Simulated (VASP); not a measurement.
# Ru (P6_3/mmc) in VASP: single point with PBE

Aim: the single point of Ru with PBE.

Program: VASP 6.6.1. These are calculated values, not measurements. Logs are shortened: lines on timing, memory, paths and dates and some standing lists are left out, and cuts for length are marked.

## Step 1: The cell of the first run

Symmetry: P6_3/mmc, No. 194, hexagonal system. Conventional cell: a = 2.720 Å, b = 2.720 Å, c = 4.297 Å, α = 90.00°, β = 90.00°, γ = 120.00°. Within 3.5 Å of Ru (site symmetry -6m2) lie 12 Ru at 2.66 to 2.72 Å.

## Step 2: Single point, PBE

INCAR

```
PREC = Accurate
ENCUT = 520
EDIFF = 1E-6
ISMEAR = 0
SIGMA = 0.1
LREAL = Auto
LASPH = True
NELM = 80
ALGO = Fast
ISIF = 2
LWAVE = False
LCHARG = False
GGA = PE
NBANDS = 246
LUSENCCL = False
```

KPOINTS

```
Automatic mesh
0
Gamma
  4 4 4
  0.5 0.5 0.5
```

POSCAR

```
Ru
1.0
   -5.4399934777     -4.7111725480     -4.2967707678
    5.4399934777      4.7111725480     -4.2967707678
    5.4399934776     -4.7111725482      4.2967707678
Ru
32
Direct
    0.4583333333      0.0000000000      0.7083333333
    0.2083333333      0.8750000000      0.3333333333
    0.4583333333      0.2500000000      0.9583333333
    0.2083333333      0.1250000000      0.5833333333
    0.4583333333      0.5000000000      0.2083333333
    0.9583333333      0.0000000000      0.2083333333
    0.2083333333      0.3750000000      0.8333333333
    0.7083333333      0.8750000000      0.8333333333
    0.4583333333      0.7500000000      0.4583333333
    0.9583333333      0.2500000000      0.4583333333
    0.2083333333      0.6250000000      0.0833333333
    0.7083333333      0.1250000000      0.0833333333
    0.9583333333      0.5000000000      0.7083333333
    0.7083333333      0.3750000000      0.3333333333
    0.9583333333      0.7500000000      0.9583333333
    0.7083333333      0.6250000000      0.5833333333
    0.2916666667      0.8750000000      0.9166666667
    0.0416666667      0.7500000000      0.5416666667
    0.2916666667      0.1250000000      0.1666666667
    0.0416666667      0.0000000000      0.7916666667
    0.2916666667      0.3750000000      0.4166666667
    0.7916666667      0.8750000000      0.4166666667
    0.0416666667      0.2500000000      0.0416666667
    0.5416666667      0.7500000000      0.0416666667
    0.2916666667      0.6250000000      0.6666666667
    0.7916666667      0.1250000000      0.6666666667
    0.0416666667      0.5000000000      0.2916666667
    0.5416666667      0.0000000000      0.2916666667
    0.7916666667      0.3750000000      0.9166666667
    0.5416666667      0.2500000000      0.5416666667
    0.7916666667      0.6250000000      0.1666666667
    0.5416666667      0.5000000000      0.7916666667
```

Potentials or basis: VASP PAW PBE potentials, release 64 (Ru_pv).

Run with:

```bash
> cat potpaw_PBE.64/Ru_pv/POTCAR > POTCAR
> mpirun -np 1 vasp_std > vasp.out
```

OUTCAR:

```text
PREC = Accurate
   ENCUT = 520
   EDIFF = 1E-6
   ISMEAR = 0
   LREAL = Auto
   LASPH = True
   NELM = 80
   ISIF = 2
   GGA = PE

 ion  position               nearest neighbor table
   1  0.458  0.000  0.708-  18 2.66  30 2.66  26 2.66  25 2.66  29 2.66  17 2.66   3 2.72   9 2.72
                             8 2.72   4 2.72   2 2.72  12 2.72
   2  0.208  0.875  0.333-  19 2.66  31 2.66  28 2.66  27 2.66  30 2.66  18 2.66   4 2.72  11 2.72
                             9 2.72   6 2.72   1 2.72  15 2.72
   3  0.458  0.250  0.958-  20 2.66  32 2.66  29 2.66  17 2.66  31 2.66  19 2.66   1 2.72   5 2.72
                             7 2.72  12 2.72   4 2.72  14 2.72
   4  0.208  0.125  0.583-  21 2.66  22 2.66  18 2.66  30 2.66  32 2.66  20 2.66   2 2.72   7 2.72
                             1 2.72  10 2.72   3 2.72   6 2.72
   5  0.458  0.500  0.208-  23 2.66  24 2.66  19 2.66  31 2.66  22 2.66  21 2.66   3 2.72   9 2.72
                            11 2.72  14 2.72   7 2.72  16 2.72
   6  0.958  0.000  0.208-  23 2.66  24 2.66  19 2.66  31 2.66  21 2.66  22 2.66  10 2.72  15 2.72
                            12 2.72   2 2.72   8 2.72   4 2.72
   7  0.208  0.375  0.833-  25 2.66  26 2.66  20 2.66  32 2.66  24 2.66  23 2.66   4 2.72  11 2.72
                             3 2.72  13 2.72   5 2.72  10 2.72
   8  0.708  0.875  0.833-  25 2.66  26 2.66  20 2.66  32 2.66  23 2.66  24 2.66  12 2.72  16 2.72
                            15 2.72   1 2.72   9 2.72   6 2.72
   9  0.458  0.750  0.458-  27 2.66  28 2.66  21 2.66  22 2.66  26 2.66  25 2.66   1 2.72   5 2.72
[... 33 lines left out ...]
  26  0.792  0.125  0.667-   7 2.66   8 2.66   1 2.66  13 2.66   9 2.66  10 2.66  22 2.72  29 2.72
                            20 2.72  30 2.72  23 2.72  28 2.72
  27  0.042  0.500  0.292-   9 2.66  10 2.66   2 2.66  14 2.66  12 2.66  11 2.66  18 2.72  23 2.72
                            21 2.72  31 2.72  29 2.72  25 2.72
  28  0.542  0.000  0.292-   9 2.66  10 2.66   2 2.66  14 2.66  11 2.66  12 2.66  24 2.72  30 2.72
                            19 2.72  22 2.72  26 2.72  17 2.72
  29  0.792  0.375  0.917-  11 2.66  12 2.66   3 2.66  15 2.66   1 2.66  13 2.66  26 2.72  31 2.72
                            23 2.72  32 2.72  27 2.72  30 2.72
  30  0.542  0.250  0.542-   1 2.66  13 2.66   4 2.66  16 2.66   2 2.66  14 2.66  28 2.72  32 2.72
                            21 2.72  26 2.72  29 2.72  19 2.72
  31  0.792  0.625  0.167-   2 2.66  14 2.66   6 2.66   5 2.66   3 2.66  15 2.66  22 2.72  29 2.72
                            27 2.72  24 2.72  18 2.72  32 2.72
  32  0.542  0.500  0.792-   3 2.66  15 2.66   8 2.66   7 2.66   4 2.66  16 2.66  24 2.72  30 2.72
                            29 2.72  25 2.72  21 2.72  31 2.72

  LATTYP: Found a body centered orthorhombic cell.
 ALAT       =     8.5935415356
 B/A-ratio  =     1.0964449357
 C/A-ratio  =     1.2660655575

  Lattice vectors:

 A1 = (  -5.4399934777,  -4.7111725480,   4.2967707678)
 A2 = (  -5.4399934776,   4.7111725482,  -4.2967707678)
 A3 = (   5.4399934776,  -4.7111725482,  -4.2967707678)

Analysis of symmetry for initial positions (statically):
=====================================================================
 Subroutine PRICEL returns following result:

[... 157 lines left out ...]
     AMIX     =   0.40;   BMIX     =  1.00
     AMIX_MAG =   1.60;   BMIX_MAG =  1.00
  volume/ion in A,a.u.               =      13.77        92.89
  Fermi-wavevector in a.u.,A,eV,Ry     =   1.646358  3.111166 36.878525  2.710495
  Thomas-Fermi vector in A             =   2.736000
   LORBIT       =      0    0 simple, 1 ext, 2 COOP (PROOUT), +10 PAW based schemes
   GGA     = PE    functional components
   LHFCALC =     F    Hartree Fock is set to
   AEXX    =    0.0000 exact exchange contribution
   IVDW    =     0    specifies the selected vdW correction
   LEPSILON=     F    determine dielectric tensor
   LRPA    =     F    only Hartree local field effects (RPA)
 non-spin polarized calculation
 RMM-DIIS sequential band-by-band and
 Gauss-broadening in eV      SIGMA  =   0.10
  energy-cutoff  :      520.00
  volume of cell :      440.48
 maximum number of plane-waves:     11874
 NGX is ok and might be reduce to    64

 number of electron     447.9999970 magnetization

 Free energy of the ion-electron system (eV)
  ---------------------------------------------------
  ext. energy  EPLUGINS =         0.00000000
  ---------------------------------------------------
  free energy    TOTEN  =      -295.67930982 eV

  energy without entropy =     -295.56225104  energy(sigma->0) =     -295.62078043

 E-fermi :  12.6452     XC(G=0): -14.0332

 val. band max:       12.6400709340   @ k =  -0.3750  -0.3750   0.1250
 cond. band min:      12.6498536542   @ k =   0.3750  -0.3750   0.1250
 fundamental gap:      0.0097827201
 Fermi energy:        12.6451527752

 k-point     1 :       0.1250    0.1250    0.1250
  band No.  band energies     occupation
      1     -30.9433      2.00000
      2     -30.9022      2.00000
      3     -30.8898      2.00000
      4     -30.8335      2.00000
      5     -30.8236      2.00000
      6     -30.8212      2.00000
[... 4052 lines left out ...]
    235      13.4669      0.00000
    236      13.5252      0.00000
 [bands above 236 left out]

------------------------ aborting loop because EDIFF is reached ----------------------------------------

  FORCE on cell =-STRESS in cart. coord.  units (eV):
  Direction    XX          YY          ZZ          XY          YZ          ZX
  --------------------------------------------------------------------------------------
  -------------------------------------------------------------------------------------
  Total        0.8643633     -0.4159230     -2.0978757     -0.0000000      0.0000000      0.0000000
  in kB        3.1439623     -1.5128435     -7.6306365     -0.0000000      0.0000000      0.0000000
  external PRESSURE =      -1.9998392 kB  Pullay stress =       0.0000000 kB

 VOLUME and BASIS-vectors are now :
 -----------------------------------------------------------------------------
  energy-cutoff  :      520.00
  volume of cell :      440.48
      direct lattice vectors                 reciprocal lattice vectors
    -5.439993478 -4.711172548 -4.296770768    -0.000000000 -0.106130691 -0.116366459
     5.439993478  4.711172548 -4.296770768     0.091911875 -0.000000000 -0.116366459
     5.439993478 -4.711172548  4.296770768     0.091911875 -0.106130691  0.000000000

 POSITION                                       TOTAL-FORCE (eV/Angst)
 -----------------------------------------------------------------------------------
      1.36000     -5.49637      1.07419        -0.000000     -0.022927     -0.000000
      5.43999      1.57039     -3.22258        -0.000000     -0.022927     -0.000000
      4.08000     -5.49637      1.07419        -0.000000     -0.022927     -0.000000
      2.72000     -3.14078      1.07419        -0.000000     -0.022927     -0.000000
      1.36000     -0.78520     -3.22258        -0.000000     -0.022927     -0.000000
     -4.08000     -5.49637     -3.22258        -0.000000     -0.022927     -0.000000
[... 24 lines left out ...]
     -0.00000     -1.57039     -5.37096         0.000000      0.022927      0.000000
      4.08000     -3.92598     -1.07419         0.000000      0.022927      0.000000
 -----------------------------------------------------------------------------------
    total drift:                               -0.000000     -0.000000      0.000000

  FREE ENERGIE OF THE ION-ELECTRON SYSTEM (eV)
  ---------------------------------------------------
  free  energy   TOTEN  =      -295.6793098177 eV

  energy  without entropy=     -295.5622510410  energy(sigma->0) =     -295.62078043
```

It took 22 min on 1 × NVIDIA H100 80GB with 1 thread of Intel Xeon Platinum 8481C at 2.70GHz (Sapphire Rapids), shared host; peak memory 2.2 GiB.

What came out:

```yaml
Free_energy: -295.6793 eV
Pressure: -0.2 GPa
Largest_force: 0.023 eV/Å
Band_gap_on_the_k_mesh: zero (bands 224 and 225 overlap by 0.68 eV)
```

Forces on the atoms (eV/Å):
```
Ru   0.000 -0.023  0.000
Ru   0.000 -0.023  0.000
Ru   0.000 -0.023  0.000
Ru   0.000 -0.023  0.000
Ru   0.000 -0.023  0.000
Ru   0.000 -0.023  0.000
Ru   0.000 -0.023  0.000
Ru   0.000 -0.023  0.000
Ru   0.000 -0.023  0.000
Ru   0.000 -0.023  0.000
Ru   0.000 -0.023  0.000
Ru   0.000 -0.023  0.000
Ru   0.000 -0.023  0.000
Ru   0.000 -0.023  0.000
Ru   0.000 -0.023  0.000
Ru   0.000 -0.023  0.000
Ru   0.000  0.023  0.000
Ru   0.000  0.023  0.000
Ru   0.000  0.023  0.000
Ru   0.000  0.023  0.000
Ru   0.000  0.023  0.000
Ru   0.000  0.023  0.000
Ru   0.000  0.023  0.000
Ru   0.000  0.023  0.000
Ru   0.000  0.023  0.000
Ru   0.000  0.023  0.000
Ru   0.000  0.023  0.000
Ru   0.000  0.023  0.000
Ru   0.000  0.023  0.000
Ru   0.000  0.023  0.000
Ru   0.000  0.023  0.000
Ru   0.000  0.023  0.000
```

Levels at points of the mesh, in eV from the Fermi level:
| k point | band 221 | band 222 | band 223 | band 224 | band 225 | band 226 | band 227 | band 228 |
| --- | --- | --- | --- | --- | --- | --- | --- | --- |
| (0.12, 0.12, 0.12) | -0.17 | -0.16 | -0.11 | -0.09 | 0.14 | 0.21 | 0.22 | 0.26 |
